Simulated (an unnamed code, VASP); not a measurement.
# Ga4AsP3: VASP beside the unnamed code

The input INCAR:

```
SYSTEM = Ga4AsP3
ALGO = Normal
EDIFF = 1E-7
ENCUT = 520
GGA = PE
ISIF = 2
ISMEAR = -1
LASPH = .TRUE.
LCHARG = .FALSE.
LREAL = .FALSE.
LWAVE = .FALSE.
NBANDS = 46
NELM = 80
PREC = Accurate
SIGMA = 0.02
```

KPOINTS

```
k-points
0
G
  4 6 4
  0 0 0
```

POSCAR

```
Ga4AsP3
1.0
    6.3973822449      0.0000000000      0.0003112478
    0.0000000000      3.8807973677      0.0000000000
    0.0003299387      0.0000000000      6.7169423280
P As Ga
3 1 4
Direct
   -0.0005561977      0.0000000000      0.3307920836
    0.0012390729      0.5000000000      0.8355916805
    0.4997347524      0.5000000000      0.1675334806
    0.5020536499      0.0000000000      0.6660286639
    0.3706092519      0.0000000000      0.3263827276
    0.3708116198      0.5000000000      0.8405320415
    0.8717297021      0.5000000000      0.1666743209
    0.8843781487      0.0000000000      0.6664650014
```

Input for the unnamed code:

```yaml
crystal:
  lattice:
    - [6.3973822449, 0.0, 0.0003112478]
    - [0.0, 3.8807973677, 0.0]
    - [0.0003299387, 0.0, 6.716942328]
  atoms:
    - { symbol: P, position: [-0.0005561977, 0.0, 0.3307920836] }
    - { symbol: P, position: [0.0012390729, 0.5, 0.8355916805] }
    - { symbol: P, position: [0.4997347524, 0.5, 0.1675334806] }
    - { symbol: As, position: [0.5020536499, 0.0, 0.6660286639] }
    - { symbol: Ga, position: [0.3706092519, 0.0, 0.3263827276] }
    - { symbol: Ga, position: [0.3708116198, 0.5, 0.8405320415] }
    - { symbol: Ga, position: [0.8717297021, 0.5, 0.1666743209] }
    - { symbol: Ga, position: [0.8843781487, 0.0, 0.6664650014] }
kpoints:
  mp_grid: { grid: [4, 6, 4] }
  band_path:
    path:
      - [0.0, 0.0, 0.0]
      - [-9.123468552399e-35, -0.5, 6.159561954812e-23]
      - [-9.490000812135e-22, -0.5, -0.5]
      - [-9.490000812135e-22, 1.765206078529e-23, -0.5]
      - [0.0, 0.0, 0.0]
      - [-0.5, -7.613600513844e-19, -0.5]
      - [-0.5, -0.5, -0.5]
      - [-9.123468552399e-35, -0.5, 6.159561954812e-23]
      - [-0.5, -0.5, 2.191203492288e-17]
      - [-0.5, -7.613777034452e-19, 2.191203492288e-17]
      - [0.0, 0.0, 0.0]
    npoints: 10
hamiltonian:
  xc: pbe
scf:
  occupations: { method: fermi_dirac, width: 0.02 }
  n_extra_bands: 6
output:
  forces: true
  stress: true
  eigenvalues: true
```

Alike in both runs: task single point; functional PBE; k mesh 4 × 6 × 4; occupations fermi-dirac, width 0.02 eV; no spin polarisation.

|  | VASP | unnamed code |
| --- | --- | --- |
| version | VASP 6.6.1 | unnamed code |
| potentials or method | VASP PAW PBE potentials, release 64 (P, As, Ga_d) | plane waves, PAW |
| plane-wave cutoff (eV) | 520 | 420 |
| valence electrons in the cell | 72 | 82 |

|  | VASP | unnamed code | unnamed code less VASP |
| --- | --- | --- | --- |
| gap on the k mesh at the Fermi level (eV) | 1.12 | 1.12 | +0.004 |
| pressure (GPa) | 2.6 | 2.5 | -0.05 |
| traceless stress, the component that is largest in VASP (GPa) | -0.06 | -0.06 | -0.002 |
| rms of the force components (eV/Å) | 0.024 | 0.018 | -0.0057 |

Atom by atom the forces differ by 0.006 eV/Å (rms over components). VASP's potentials hold 72 valence electrons a cell and the unnamed code's 82, so a difference there can come from the potentials and not from the codes.

Time and hardware:

|  | VASP | unnamed code |
| --- | --- | --- |
| wall time | not given | 12 s |
| run on | 1 core | 4 threads |
| processor | Intel Xeon Platinum 8488C (Sapphire Rapids) | Intel Xeon Platinum 8375C (Ice Lake) |
| launch command | `mpirun -np 1 vasp_std > vasp.out` | `dft run input.yaml --threads 4 --pin off --max-ram 6451MiB --backend cpu --events-out ev --progress --plain --runs-dir out` |

Each run was timed once on a host shared with other jobs, which can slow it. A time includes anything else that the run computed. The unnamed code was a development build.
